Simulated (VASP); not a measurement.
# K: single point with PBEsol

The system is K.

```
CELL_PARAMETERS angstrom
-2.61250 2.61250 2.61250
2.61250 -2.61250 2.61250
2.61250 2.61250 -2.61250
ATOMIC_POSITIONS crystal
K 0.00000 0.00000 0.00000
```

| Quantity | Value |
| --- | --- |
| Program | VASP 6.6.1 |
| Task | single point |
| Functional | PBEsol |
| Potentials or basis | VASP PAW PBE potentials, release 64 (K_sv) |
| Cutoff | 500 eV |
| k mesh | 6 × 6 × 6 |
| Occupations | methfessel-paxton, width 0.02 eV |
| Spin | no spin polarisation |
| Dipole correction | no |
| Further INCAR settings | ALGO = Normal; EDIFF = 1e-06; NBANDS = 10 |

```json
{"Pressure": "0.0 GPa", "Band gap on the k mesh": "zero (an odd number of electrons rules out a gap without spin polarisation)"}
```

Levels at points of the mesh, in eV from the Fermi level:
```tsv
k point	band 1	band 2	band 3	band 4	band 5	band 6	band 7	band 8	band 9
(0.00, 0.00, 0.00)	-32.00	-15.51	-15.51	-15.51	-2.23	4.30	4.30	4.30	5.24
(0.50, 0.00, 0.00)	-32.00	-15.59	-15.54	-15.51	0.41	0.67	3.14	4.91	5.78
(0.50, 0.50, 0.50)	-31.99	-15.57	-15.57	-15.57	1.63	1.63	3.52	3.52	3.52
```

It took 15 s on 1 thread of Intel(R) Xeon(R) 6975P-C (Granite Rapids), with other jobs on the host, peak memory 0.19 GiB.

Caveat: the PAW data sets were made with another functional, which shifts forces and pressure a little.
